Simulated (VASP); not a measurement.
Write the native input for VASP 6.6.1 that does the following.

| Item | Value |
| --- | --- |
| Task | single point |
| Functional | PBE |
| Potentials or basis | VASP PAW PBE potentials, release 64 (B, N) |
| Cutoff | 600 eV |
| k mesh | 8 × 8 × 4 |
| Occupations | fermi-dirac, width 0.01 eV |
| Spin | no spin polarisation |
| Dipole correction | no |
| Further INCAR settings | ALGO = Normal; EDIFF = 1e-06; NBANDS = 16 |

The structure of BN lies in POSCAR:

```
BN
1.0
    2.4883437615      0.0000000000      0.0000000000
   -1.2441718807      2.1549689108      0.0000000000
    0.0000000000      0.0000000000      6.4954828762
B N
2 2
Direct
    0.3335905390      0.6664094606      0.2500000001
    0.6664094605      0.3335905390      0.7500000004
    0.3342207759      0.6657792237      0.7500000004
    0.6657792236      0.3342207759      0.2500000001
```

One way to write it, as run:

INCAR

```
SYSTEM = BN
PREC     = Accurate       ! precision mode
ENCUT    = 600            ! plane-wave cutoff, eV
EDIFF    = 1E-6           ! SCF threshold, eV
ISMEAR   = -1             ! smearing method
SIGMA    = 0.01           ! smearing width, eV
LREAL    = .False.        ! projectors in reciprocal space
LASPH    = .True.         ! aspherical terms in the spheres
NELM     = 120            ! most SCF steps
ALGO     = Normal         ! electronic algorithm
ISIF     = 2              ! what is computed and relaxed
LWAVE    = .False.        ! write WAVECAR
LCHARG   = .False.        ! write CHGCAR
GGA      = PE             ! functional
NBANDS   = 16             ! bands
GGA_COMPAT= .False.
```

KPOINTS

```
Automatic mesh
0
Gamma
  8 8 4
  0 0 0
```

Potentials or basis: VASP PAW PBE potentials, release 64 (B, N).

Command:

```sh
$ cat potpaw_PBE.64/B/POTCAR potpaw_PBE.64/N/POTCAR > POTCAR
$ mpirun -np 1 vasp_std > vasp.out
```

Results of the run:

```yaml
Pressure: 8.5 GPa
Largest_force: 0.217 eV/Å
Band_gap_on_the_k_mesh: 4.23 eV (least direct gap 4.65 eV)
```

Caveat: the stress differs along the axes, from 4 to 11 GPa; this functional lacks dispersion, which binds layers or chains, so the pressure and a relaxed spacing across them are unreliable.

Run time: 63 s on 1 thread of Intel Xeon 8259CL, on a shared host, peak memory 0.17 GiB.
